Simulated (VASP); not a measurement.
Write the native input for VASP 6.6.1 that does the following.

* Task: single point
* Functional: LDA
* Potentials or basis: VASP PAW LDA potentials, release 64 (W_sv)
* Cutoff: 500 eV
* k mesh: 18 × 18 × 18
* Occupations: gaussian, width 0.1 eV
* Spin: no spin polarisation
* Dipole correction: no
* Further INCAR settings: ALGO = Normal; EDIFF = 1e-06; NBANDS = 13

The structure of W lies in POSCAR:

```
W
1.0
   -1.5679295924      1.5679295924      1.5679295924
    1.5679295924     -1.5679295924      1.5679295924
    1.5679295924      1.5679295924     -1.5679295924
W
1
Direct
    0.0000000000      0.0000000000      0.0000000000
```

These files were run (other wordings do the same):

INCAR

```
ALGO = Normal
EDIFF = 1E-6
ENCUT = 500
GGA_COMPAT = False
ISIF = 2
ISMEAR = 0
LASPH = True
LCHARG = False
LREAL = False
LWAVE = False
NBANDS = 13
NELM = 120
PREC = Accurate
SIGMA = 0.1
```

KPOINTS

```
k-points
0
Gamma
  18 18 18
```

Potentials or basis: VASP PAW LDA potentials, release 64 (W_sv).

Launch:

```console
$ cat potpaw_LDA.64/W_sv/POTCAR > POTCAR
$ mpirun -np 1 vasp_std > vasp.out
```

Results of the run:

| Quantity | Value |
| --- | --- |
| Pressure | 2.0 GPa |
| Band gap on the k mesh | zero (bands 7 and 8 overlap by 6.66 eV) |

Caveat: spin-orbit coupling is left out, which moves the levels of the heavy elements.

It took 33 s on 1 thread of Intel Xeon 8259CL, with other jobs on the host, peak memory 0.15 GiB.
